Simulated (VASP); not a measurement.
# BN (P6_3/mmc) in VASP: a series of runs

The runs below take BN through relaxation of cell and atoms, single point, with PBE.

Everything below comes from runs of VASP 6.6.1. Logs are shortened: lines on timing, memory, paths and dates and some standing lists are left out, and cuts for length are marked.

## Step 1: The cell of the first run

Symmetry: P6_3/mmc, No. 194, hexagonal system. The conventional cell has a = 2.512 Å, b = 2.512 Å, c = 8.458 Å, α = 90.00°, β = 90.00°, γ = 120.00°. B (site symmetry -6m2) has 3 N at 1.45 Å within 1.9 Å. Within 1.9 Å of N (site symmetry -6m2) lie 3 B at 1.45 Å.

## Step 2: Relaxation of cell and atoms, PBE

Contents of INCAR:

```
SYSTEM = BN
  ALGO = Normal
  EDIFF = 1E-7
  EDIFFG = -0.002
  ENCUT = 600
  GGA = PE
  GGA_COMPAT = .FALSE.
  IBRION = 2
  ISIF = 3
  ISMEAR = 0
  LASPH = .TRUE.
  LCHARG = .FALSE.
  LREAL = .FALSE.
  LWAVE = .FALSE.
  NELM = 120
  NELMIN = 4
  NSW = 100
  PREC = Accurate
  SIGMA = 0.02
```

Contents of KPOINTS:

```
k-points
0
G
  12 12 4
  0 0 0
```

Contents of POSCAR:

```
BN
1.0
    2.5115118756      0.0000000000      0.0000000000
   -1.2557559378      2.1750330862      0.0000000000
    0.0000000000      0.0000000000      8.4577738634
B N
2 2
Direct
    0.3333333333      0.6666666667      0.2500000000
    0.6666666667      0.3333333333      0.7500000000
    0.3333333333      0.6666666667      0.7500000000
    0.6666666667      0.3333333333      0.2500000000
```

Potentials or basis: VASP PAW PBE potentials, release 64 (B, N).

Started as:

```bash
> cat potpaw_PBE.64/B/POTCAR potpaw_PBE.64/N/POTCAR > POTCAR
> mpirun -np 1 vasp_std > vasp.out
```

OUTCAR:

```text
SYSTEM = BN
   EDIFF = 1E-7
   EDIFFG = -0.002
   ENCUT = 600
   GGA = PE
   IBRION = 2
   ISIF = 3
   ISMEAR = 0
   LASPH = .TRUE.
   LREAL = .FALSE.
   NELM = 120
   NELMIN = 4
   NSW = 100
   PREC = Accurate

 ion  position               nearest neighbor table
   1  0.333  0.667  0.250-   4 1.45   4 1.45   4 1.45
   2  0.667  0.333  0.750-   3 1.45   3 1.45   3 1.45
   3  0.333  0.667  0.750-   2 1.45   2 1.45   2 1.45
   4  0.667  0.333  0.250-   1 1.45   1 1.45   1 1.45

  LATTYP: Found a hexagonal cell.
 ALAT       =     2.5115118756
 C/A-ratio  =     3.3676025766

  Lattice vectors:

 A1 = (   2.5115118756,   0.0000000000,   0.0000000000)
 A2 = (  -1.2557559378,   2.1750330862,   0.0000000000)
 A3 = (   0.0000000000,   0.0000000000,   8.4577738634)

Analysis of symmetry for initial positions (statically):
=====================================================================
 Subroutine PRICEL returns:
 Original cell was already a primitive cell.

 Routine SETGRP: Setting up the symmetry group for a
 hexagonal supercell.

 Subroutine GETGRP returns: Found 24 space group operations
 (whereof 12 operations were pure point group operations)
 out of a pool of 24 trial point group operations.

The static configuration has the point symmetry D_3d.
 The point group associated with its full space group is D_6h.

Analysis of symmetry for dynamics (positions and initial velocities):
=====================================================================
 Subroutine PRICEL returns:
 Original cell was already a primitive cell.

 Routine SETGRP: Setting up the symmetry group for a
 hexagonal supercell.

 Subroutine GETGRP returns: Found 24 space group operations
 (whereof 12 operations were pure point group operations)
 out of a pool of 24 trial point group operations.

The dynamic configuration has the point symmetry D_3d.
 The point group associated with its full space group is D_6h.

 Subroutine INISYM returns: Found 24 space group operations
 (whereof 12 operations are pure point group operations),
 and found     1 'primitive' translations

----------------------------------------------------------------------------------------

                                     Primitive cell

  volume of cell :      46.2016

  direct lattice vectors                    reciprocal lattice vectors
     2.511511876  0.000000000  0.000000000     0.398166543  0.229881561  0.000000000
    -1.255755938  2.175033086  0.000000000     0.000000000  0.459763121  0.000000000
     0.000000000  0.000000000  8.457773863     0.000000000  0.000000000  0.118234422

  length of vectors
     2.511511876  2.511511876  8.457773863     0.459763121  0.459763121  0.118234422

  position of ions in fractional coordinates (direct lattice)
     0.333333333  0.666666667  0.250000000
     0.666666667  0.333333333  0.750000000
     0.333333333  0.666666667  0.750000000
     0.666666667  0.333333333  0.250000000

  ion indices of the primitive-cell ions
   primitive index   ion index
                 1           1
                 2           2
                 3           3
                 4           4

----------------------------------------------------------------------------------------

 KPOINTS: k-points

Automatic generation of k-mesh.
 Grid dimensions read from file:
 generate k-points for:   12   12    4

 Generating k-lattice:

  Cartesian coordinates                     Fractional coordinates (reciprocal lattice)
     0.033180545  0.019156797  0.000000000     0.083333333  0.000000000  0.000000000
     0.000000000  0.038313593  0.000000000     0.000000000  0.083333333  0.000000000
     0.000000000  0.000000000  0.029558605     0.000000000  0.000000000  0.250000000

  Length of vectors
     0.038313593  0.038313593  0.029558605

  Shift w.r.t. Gamma in fractional coordinates (k-lattice)
     0.000000000  0.000000000  0.000000000

 Subroutine IBZKPT returns following result:
 ===========================================

 Found     57 irreducible k-points:

 Following reciprocal coordinates:
            Coordinates               Weight
  0.000000  0.000000  0.000000      1.000000
  0.083333 -0.000000  0.000000      6.000000
  0.166667  0.000000  0.000000      6.000000
  0.250000 -0.000000  0.000000      6.000000
  0.333333  0.000000  0.000000      6.000000
  0.416667 -0.000000  0.000000      6.000000
[... 16 lines left out ...]
  0.250000 -0.000000  0.250000     12.000000
  0.333333  0.000000  0.250000     12.000000
 [... further k-points ...]
   k-points           NKPTS =     57   k-points in BZ     NKDIM =     57   number of bands    NBANDS=     12
   number of dos      NEDOS =    301   number of ions     NIONS =      4
   total plane-waves  NPLWV =  28000
   dimension x,y,z NGX =    20 NGY =   20 NGZ =   70
   dimension x,y,z NGXF=    40 NGYF=   40 NGZF=  140
   ions per type =               2   2
   NGX,Y,Z   is equivalent  to a cutoff of  13.24, 13.24, 13.76 a.u.
   NGXF,Y,Z  is equivalent  to a cutoff of  26.48, 26.48, 27.52 a.u.
 SYSTEM =  BN
   PREC   = accura    normal or accurate (medium, high low for compatibility)
   ISTART =      0    job   : 0-new  1-cont  2-samecut
   ICHARG =      2    charge: 1-file 2-atom 10-const
   ISPIN  =      1    spin polarized calculation?
   LNONCOLLINEAR =      F non collinear calculations
   LSORBIT =      F    spin-orbit coupling
   LASPH  =      T    aspherical Exc in radial PAW
   ENCUT  =  600.0 eV  44.10 Ry    6.64 a.u.   5.02  5.02 16.89*2*pi/ulx,y,z
   NELM   =    120;   NELMIN=  4; NELMDL= -5     # of ELM steps
   EDIFF  = 0.1E-06   stopping-criterion for ELM
   LREAL  =      F    real-space projection
   EDIFFG = -.2E-02   stopping-criterion for IOM
   NSW    =    100    number of steps for IOM
   IBRION =      2    ionic relax: 0-MD 1-quasi-New 2-CG
   NFREE  =      1    steps in history (QN), initial steepest desc. (CG)
   ISIF   =      3    stress and relaxation
   ISYM   =      2    0-nonsym 1-usesym 2-fastsym
   POTIM  = 0.5000    time-step for ionic-motion
   TEBEG  =    0.0;   TEEND  =   0.0 temperature during run
   PSTRESS=    0.0 pullay stress
   NELECT =      16.0000    total number of electrons
   NUPDOWN=      -1.0000    fix difference up-down
   EMIN   =  10.00;   EMAX   =-10.00  energy-range for DOS
   EFERMI =   0.00;   METHOD = LEGACY
   ISMEAR =     0;   SIGMA  =   0.02  broadening in eV -4-tet -1-fermi 0-gaus
   EFERMI_NEDOS =   21; number of points for ismear=-14 and -15
   IALGO  =     38    algorithm
   IMIX   =      4    mixing-type and parameters
     AMIX     =   0.40;   BMIX     =  1.00
     AMIX_MAG =   1.60;   BMIX_MAG =  1.00
  volume/ion in A,a.u.               =      11.55        77.95
  Fermi-wavevector in a.u.,A,eV,Ry     =   1.149642  2.172507 17.982488  1.321676
  Thomas-Fermi vector in A             =   2.286310
   LORBIT       =      0    0 simple, 1 ext, 2 COOP (PROOUT), +10 PAW based schemes
   GGA     = PE    functional components
   LHFCALC =     F    Hartree Fock is set to
   AEXX    =    0.0000 exact exchange contribution
   IVDW    =     0    specifies the selected vdW correction
   LEPSILON=     F    determine dielectric tensor
   LRPA    =     F    only Hartree local field effects (RPA)
 conjugate gradient relaxation of ions
 non-spin polarized calculation
 Gauss-broadening in eV      SIGMA  =   0.02
  energy-cutoff  :      600.00
  volume of cell :       46.20
 maximum number of plane-waves:      1572
 NGX is ok and might be reduce to    20

--------------------------------------- Ionic step        1  -------------------------------------------

 number of electron      15.9999998 magnetization

 Free energy of the ion-electron system (eV)
  ---------------------------------------------------
  ext. energy  EPLUGINS =         0.00000000
  ---------------------------------------------------
  free energy    TOTEN  =       -35.21385240 eV

  energy without entropy =      -35.21385240  energy(sigma->0) =      -35.21385240

------------------------ aborting loop because EDIFF is reached ----------------------------------------

  FORCE on cell =-STRESS in cart. coord.  units (eV):
  Direction    XX          YY          ZZ          XY          YZ          ZX
  --------------------------------------------------------------------------------------
  -------------------------------------------------------------------------------------
  Total        0.0534074      0.0534074     -0.0564963      0.0000000     -0.0000000      0.0000000
  in kB        1.8520603      1.8520603     -1.9591771      0.0000000     -0.0000000      0.0000000
  external PRESSURE =       0.5816478 kB  Pullay stress =       0.0000000 kB
[... 95 lines left out ...]
  FREE ENERGIE OF THE ION-ELECTRON SYSTEM (eV)
  ---------------------------------------------------
  free  energy   TOTEN  =       -35.2138799002 eV

  energy  without entropy=      -35.2138799002  energy(sigma->0) =      -35.21387990

[... ionic steps 4 to 12 ...]

--------------------------------------- Ionic step       13  -------------------------------------------

 number of electron      15.9999998 magnetization

------------------------ aborting loop because EDIFF is reached ----------------------------------------

  FORCE on cell =-STRESS in cart. coord.  units (eV):
  Direction    XX          YY          ZZ          XY          YZ          ZX
  --------------------------------------------------------------------------------------
  -------------------------------------------------------------------------------------
  Total       -0.0669755     -0.0669755     -0.0003662     -0.0000000      0.0000000      0.0000000
  in kB       -2.4998649     -2.4998649     -0.0136698     -0.0000000      0.0000000      0.0000000
  external PRESSURE =      -1.6711332 kB  Pullay stress =       0.0000000 kB
[... 61 lines left out ...]
  energy  without entropy=      -35.2164468205  energy(sigma->0) =      -35.21644682

--------------------------------------- Ionic step       15  -------------------------------------------

 number of electron      15.9999998 magnetization

 Free energy of the ion-electron system (eV)
  ---------------------------------------------------
  ext. energy  EPLUGINS =         0.00000000
  ---------------------------------------------------
  free energy    TOTEN  =       -35.21644701 eV

  energy without entropy =      -35.21644701  energy(sigma->0) =      -35.21644701

 E-fermi :   1.0886     XC(G=0):  -8.9461

 val. band max:        0.9882151755   @ k =   0.3333   0.3333   0.5000
 cond. band min:       5.4958286644   @ k =   0.5000  -0.0000   0.0000
 fundamental gap:      4.5076134889
 Fermi energy:         1.0885800259

 k-point     1 :       0.0000    0.0000    0.0000
  band No.  band energies     occupation
      1     -16.6557      2.00000
      2     -16.5846      2.00000
      3      -4.6218      2.00000
      4      -3.7602      2.00000
      5      -0.3594      2.00000
      6      -0.3594      2.00000
      7      -0.3537      2.00000
      8      -0.3537      2.00000
      9       5.5273      0.00000
     10       9.3480      0.00000
     11      11.7179      0.00000
     12      12.4909      0.00000
[... 331 lines left out ...]
 k-point    24 :       0.3333    0.0000    0.2500
  band No.  band energies     occupation
      1     -14.7099      2.00000
      2     -14.6756      2.00000
      3      -5.8675      2.00000
      4      -5.8584      2.00000
      5      -2.5829      2.00000
      6      -2.5753      2.00000
      7      -1.8128      2.00000
      8      -1.3399      2.00000
      9       7.8870      0.00000
     10       8.0959      0.00000
     11       9.2893      0.00000
     12      10.9553      0.00000

 [... further k-points ...]

------------------------ aborting loop because EDIFF is reached ----------------------------------------

  FORCE on cell =-STRESS in cart. coord.  units (eV):
  Direction    XX          YY          ZZ          XY          YZ          ZX
  --------------------------------------------------------------------------------------
  -------------------------------------------------------------------------------------
  Total       -0.0042766     -0.0042766      0.0021256     -0.0000000     -0.0000000      0.0000000
  in kB       -0.1593680     -0.1593680      0.0792102     -0.0000000     -0.0000000      0.0000000
  external PRESSURE =      -0.0798419 kB  Pullay stress =       0.0000000 kB
[... 19 lines left out ...]
  FREE ENERGIE OF THE ION-ELECTRON SYSTEM (eV)
  ---------------------------------------------------
  free  energy   TOTEN  =       -35.2164470052 eV

  energy  without entropy=      -35.2164470052  energy(sigma->0) =      -35.21644701

 reached required accuracy - stopping structural energy minimisation
```

Wall time 4.8 min (1 thread of Intel Xeon (Emerald Rapids), shared host); peak memory 0.19 GiB.

What came out:

```
Free energy                           : -35.2164 eV
Relaxed volume                        : 10.75 Å³/atom
Relaxed cell                          : a = 2.512 Å, b = 2.512 Å, c = 7.867 Å, α = 90.00°, β = 90.00°, γ = 120.00°
Space group after relaxing (to 0.1 Å) : P6_3/mmc (No. 194)
Energy gained by relaxing             : 0.6 meV/atom
Ionic steps                           : 15
Pressure after relaxing               : 0.0 GPa
Band gap on the k mesh                : 4.51 eV (least direct gap 4.65 eV)
```

The path:
```csv
step,energy change (eV),largest force (eV/Å),pressure (GPa),volume (Å³)
1,0.0000,0.0000,0.06,46.20
2,0.0000,0.0000,-0.30,46.23
3,0.0000,0.0000,-0.13,46.22
4,-0.0001,0.0000,-0.12,46.17
5,-0.0002,0.0000,-0.10,46.04
6,-0.0005,0.0000,-0.06,45.78
7,-0.0011,0.0000,0.03,45.27
8,-0.0020,0.0000,0.21,44.23
9,-0.0021,0.0000,0.66,42.17
10,-0.0024,0.0000,0.43,43.20
11,-0.0025,0.0000,0.37,43.17
12,-0.0026,0.0000,0.19,43.09
13,-0.0026,0.0000,-0.17,42.92
14,-0.0026,0.0000,-0.02,42.99
15,-0.0026,0.0000,-0.01,42.99
```

Final structure:
```cif
data_structure
_symmetry_space_group_name_H-M 'P 1'
_symmetry_Int_Tables_number 1
_cell_length_a 2.5121
_cell_length_b 2.5121
_cell_length_c 7.8669
_cell_angle_alpha 90.000
_cell_angle_beta 90.000
_cell_angle_gamma 120.000
_cell_volume 42.99
loop_
_atom_site_label
_atom_site_type_symbol
_atom_site_fract_x
_atom_site_fract_y
_atom_site_fract_z
_atom_site_occupancy
B1 B 0.33333 0.66667 0.25000 1
B2 B 0.66667 0.33333 0.75000 1
N1 N 0.33333 0.66667 0.75000 1
N2 N 0.66667 0.33333 0.25000 1
```

Caveat: this functional lacks dispersion, which binds layers or chains, so the pressure and a relaxed spacing across them are unreliable. A k mesh can miss the band edges.

## Step 3: Single point, PBE

Contents of INCAR:

```
PREC     = Accurate       # precision mode
ENCUT    = 600            # plane-wave cutoff, eV
EDIFF    = 1E-6           # SCF threshold, eV
ISMEAR   = 0              # smearing method
SIGMA    = 0.02           # smearing width, eV
LREAL    = F              # projectors in reciprocal space
LASPH    = T              # aspherical terms in the spheres
NELM     = 120            # most SCF steps
ALGO     = Normal         # electronic algorithm
ISIF     = 2              # what is computed and relaxed
LWAVE    = F              # write WAVECAR
LCHARG   = F              # write CHGCAR
GGA      = PE             # functional
NBANDS   = 16             # bands
GGA_COMPAT= F
```

Contents of KPOINTS:

```
Automatic mesh
0
Gamma
  12 12 4
```

POSCAR is that of step 2.

Potentials or basis: VASP PAW PBE potentials, release 64 (B, N).

Started as:

```bash
> cat potpaw_PBE.64/B/POTCAR potpaw_PBE.64/N/POTCAR > POTCAR
> mpirun -np 1 vasp_std > vasp.out
```

OUTCAR:

```text
PREC = Accurate
   ENCUT = 600
   EDIFF = 1E-6
   ISMEAR = 0
   LREAL = F
   LASPH = T
   NELM = 120
   ISIF = 2
   GGA = PE

 ion  position               nearest neighbor table
   1  0.333  0.667  0.250-   4 1.45   4 1.45   4 1.45
   2  0.667  0.333  0.750-   3 1.45   3 1.45   3 1.45
   3  0.333  0.667  0.750-   2 1.45   2 1.45   2 1.45
   4  0.667  0.333  0.250-   1 1.45   1 1.45   1 1.45

  LATTYP: Found a hexagonal cell.
 ALAT       =     2.5115118756
 C/A-ratio  =     3.3676025766

  Lattice vectors:

 A1 = (   2.5115118756,   0.0000000000,   0.0000000000)
 A2 = (  -1.2557559378,   2.1750330862,   0.0000000000)
 A3 = (   0.0000000000,   0.0000000000,   8.4577738634)

Analysis of symmetry for initial positions (statically):
=====================================================================
 Subroutine PRICEL returns:
 Original cell was already a primitive cell.

 Routine SETGRP: Setting up the symmetry group for a
 hexagonal supercell.

 Subroutine GETGRP returns: Found 24 space group operations
 (whereof 12 operations were pure point group operations)
[... 174 lines left out ...]
 cond. band min:       4.8886543972   @ k =   0.0000   0.0000   0.0000
 fundamental gap:      4.3699862662
 Fermi energy:         0.6904399216

 k-point     1 :       0.0000    0.0000    0.0000
  band No.  band energies     occupation
      1     -17.1150      2.00000
      2     -17.0795      2.00000
      3      -4.9520      2.00000
      4      -4.3992      2.00000
      5      -0.8308      2.00000
      6      -0.8308      2.00000
[... 433 lines left out ...]
      3      -6.3393      2.00000
      4      -6.3355      2.00000
      5      -3.0551      2.00000
      6      -3.0519      2.00000
[... 8 lines left out ...]
     15      15.6167      0.00000
     16      17.9033      0.00000

 [... further k-points ...]

------------------------ aborting loop because EDIFF is reached ----------------------------------------

  FORCE on cell =-STRESS in cart. coord.  units (eV):
  Direction    XX          YY          ZZ          XY          YZ          ZX
  --------------------------------------------------------------------------------------
  -------------------------------------------------------------------------------------
  Total        0.0534757      0.0534757     -0.0536005      0.0000000      0.0000000      0.0000000
  in kB        1.8544272      1.8544272     -1.8587568      0.0000000      0.0000000      0.0000000
  external PRESSURE =       0.6166992 kB  Pullay stress =       0.0000000 kB

 VOLUME and BASIS-vectors are now :
 -----------------------------------------------------------------------------
  energy-cutoff  :      600.00
  volume of cell :       46.20
      direct lattice vectors                 reciprocal lattice vectors
     2.511511876  0.000000000  0.000000000     0.398166543  0.229881561  0.000000000
    -1.255755938  2.175033086  0.000000000     0.000000000  0.459763121  0.000000000
     0.000000000  0.000000000  8.457773863     0.000000000  0.000000000  0.118234422

 POSITION                                       TOTAL-FORCE (eV/Angst)
 -----------------------------------------------------------------------------------
     -0.00000      1.45002      2.11444         0.000000      0.000000      0.000000
      1.25576      0.72501      6.34333        -0.000000     -0.000000      0.000000
     -0.00000      1.45002      6.34333         0.000000      0.000000      0.000000
      1.25576      0.72501      2.11444         0.000000      0.000000      0.000000
 -----------------------------------------------------------------------------------
    total drift:                               -0.000000      0.000000      0.000000

  FREE ENERGIE OF THE ION-ELECTRON SYSTEM (eV)
  ---------------------------------------------------
  free  energy   TOTEN  =       -35.2138521586 eV

  energy  without entropy=      -35.2138521586  energy(sigma->0) =      -35.21385216
```

stdout:

```text
POSCAR found type information on POSCAR B N
 POSCAR found :  2 types and       4 ions
 scaLAPACK will be used
 LDA part: xc-table for (Slater+PW92), standard interpolation
 POSCAR, INCAR and KPOINTS ok, starting setup
 FFT: planning ... GRIDC
 FFT: planning ... GRID_SOFT
 FFT: planning ... GRID
 WAVECAR not read
 entering main loop
```

It took 34 s on 1 thread of Intel Xeon (Emerald Rapids), shared host; peak memory 0.19 GiB.

Results:

```
Free energy            : -35.2139 eV
Pressure               : 0.1 GPa
Band gap on the k mesh : 4.37 eV (least direct gap 4.66 eV)
```

Caveat: this functional lacks dispersion, which binds layers or chains, so the pressure and a relaxed spacing across them are unreliable. PBE gaps usually lie below the measured ones, often by a third to a half.
